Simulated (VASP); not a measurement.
A run of VASP 6.6.1:

INCAR

```
SYSTEM = K2TaNbO6
PREC = Accurate ; ENCUT = 600
EDIFF = 1E-6 ; ISMEAR = -1
SIGMA = 0.02 ; LREAL = .FALSE.
LASPH = .TRUE. ; NELM = 120
ALGO = Normal ; ISIF = 2
LWAVE = .FALSE. ; LCHARG = .FALSE.
GGA = PS ; NBANDS = 50
GGA_COMPAT = .FALSE.
```

Contents of KPOINTS:

```
regular mesh
0
G
  10 10 10
  0 0 0
```

POSCAR

```
K2TaNbO6
1.0
    0.0000000000      3.9859646349      3.9859646349
    3.9859646349      0.0000000000      3.9859646349
    3.9859646349      3.9859646349      0.0000000000
K Ta Nb O
2 1 1 6
Direct
    0.2500000000      0.2500000000      0.2500000000
    0.7500000000      0.7500000000      0.7500000000
    0.5000000000      0.5000000000      0.5000000000
    0.0000000000      0.0000000000      0.0000000000
    0.7499954779      0.2500045221      0.2500045221
    0.2500045221      0.7499954779      0.7499954779
    0.2500045221      0.7499954779      0.2500045221
    0.7499954779      0.2500045221      0.7499954779
    0.2500045221      0.2500045221      0.7499954779
    0.7499954779      0.7499954779      0.2500045221
```

Potentials or basis: VASP PAW PBE potentials, release 64 (K_sv, Ta_pv, Nb_sv, O).

Launch:

```sh
$ cat potpaw_PBE.64/K_sv/POTCAR potpaw_PBE.64/Ta_pv/POTCAR potpaw_PBE.64/Nb_sv/POTCAR potpaw_PBE.64/O/POTCAR > POTCAR
$ mpirun -np 1 vasp_std > vasp.out
```

Hardware: 1 thread of Oxide Virtual Turin-like Processor, on a shared host.

Task: How long does it take, and how much memory?

Result: It took 13 min on 1 thread of Oxide Virtual Turin-like Processor, on a shared host, peak memory 0.51 GiB. Counts: scf iterations 14, k points 47.
